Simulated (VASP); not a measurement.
Wanted: the native input for a VASP 6.6.1 run.

```
Task                   : single point
Functional             : PBEsol
Potentials or basis    : VASP PAW PBE potentials, release 64 (Cu)
Cutoff                 : 600 eV
k mesh                 : 6 × 6 × 6
Occupations            : methfessel-paxton, width 0.1 eV
Spin                   : no spin polarisation
Dipole correction      : no
Further INCAR settings : ALGO = Normal; EDIFF = 1e-06; NBANDS = 12
```

The structure of Cu lies in POSCAR:

```
Cu
1.0
    0.0000000000      3.2385060000      3.2385060000
    3.2385060000      0.0000000000      3.2385060000
    3.2385060000      3.2385060000      0.0000000000
Cu
1
Direct
    0.0000000000      0.0000000000      0.0000000000
```

These files were run (other wordings do the same):

INCAR

```
PREC     = Accurate       # precision mode
ENCUT    = 600            # plane-wave cutoff, eV
EDIFF    = 1E-6           # SCF threshold, eV
ISMEAR   = 1              # smearing method
SIGMA    = 0.1            # smearing width, eV
LREAL    = F              # projectors in reciprocal space
LASPH    = T              # aspherical terms in the spheres
NELM     = 120            # most SCF steps
ALGO     = Normal         # electronic algorithm
ISIF     = 2              # what is computed and relaxed
LWAVE    = F              # write WAVECAR
LCHARG   = T              # write CHGCAR
GGA      = PS             # functional
LELF     = T              # ELF
LVHAR    = T            
NBANDS   = 12             # bands
GGA_COMPAT= F
```

KPOINTS

```
Automatic mesh
0
Gamma
  6 6 6
```

Potentials or basis: VASP PAW PBE potentials, release 64 (Cu).

The run is started by

```bash
$ cat potpaw_PBE.64/Cu/POTCAR > POTCAR
$ mpirun -np 1 vasp_std > vasp.out
```

Results of the run:

* Pressure: -2.7 GPa
* Band gap on the k mesh: zero (an odd number of electrons rules out a gap without spin polarisation)

Caveat: the PAW data sets were made with another functional, which shifts forces and pressure a little.

It took 15 s on 1 thread of Intel Xeon 8259CL, on a shared host, peak memory 0.23 GiB.
